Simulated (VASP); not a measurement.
A run of VASP 6.6.1 is set up as follows.

File POSCAR:

```
SrTiO3
1.0
    3.8920534694      0.0000000000      0.0000000000
    0.0000000000      3.8920534694      0.0000000000
    0.0000000000      0.0000000000      3.8920534694
Sr Ti O
1 1 3
Direct
    0.5000000000      0.5000000000      0.5000000000
    0.0000000000      0.0000000000      0.0000000000
    0.5000000000      0.0000000000      0.0000000000
    0.0000000000      0.5000000000      0.0000000000
    0.0000000000      0.0000000000      0.5000000000
```

Contents of INCAR.step1:

```
SYSTEM = SrTiO3
PREC = Accurate ; ENCUT = 520
ISMEAR = 0 ; SIGMA = 0.1
LREAL = .False. ; LASPH = .True.
NELM = 100 ; NBANDS = 28
GGA = PE ; ALGO = Normal
EDIFF = 1E-4 ; LWAVE = .True.
LCHARG = .False.
```

The input INCAR.step2:

```
SYSTEM = SrTiO3
PREC = Accurate ; ENCUT = 520
EDIFF = 1E-7 ; ISMEAR = 0
SIGMA = 0.1 ; LREAL = .False.
LASPH = .True. ; NELM = 100
ALGO = Normal ; ISIF = 2
LWAVE = .False. ; LCHARG = .False.
METAGGA = R2SCAN ; LMIXTAU = .True.
NBANDS = 28 ; ISTART = 1
```

KPOINTS

```
regular mesh
0
Gamma
  6 6 6
  0 0 0
```

Potentials or basis: VASP PAW PBE potentials, release 64 (Sr_sv, Ti_sv, O).

Command:

```console
$ cat potpaw_PBE.64/Sr_sv/POTCAR potpaw_PBE.64/Ti_sv/POTCAR potpaw_PBE.64/O/POTCAR > POTCAR
$ cp INCAR.step1 INCAR
$ mpirun -np 1 vasp_std > vasp.out
$ cp INCAR.step2 INCAR
$ mpirun -np 1 vasp_std > vasp.out
```

Task: Estimate the pressure.

Result: 3.2 GPa.

Task: What does it give for the band gap on the k mesh?

Result: 2.30 eV (least direct gap 2.67 eV).

Caveat: the cell stands under pressure; the PAW data sets were made with another functional, which shifts forces and pressure a little. A k mesh can miss the band edges.

Time and hardware: the r2SCAN single point behind this (5 atoms in its input) took 1.8 min of wall time on one MPI rank of Intel Xeon Platinum 8488C (Sapphire Rapids). The host was shared with other jobs.
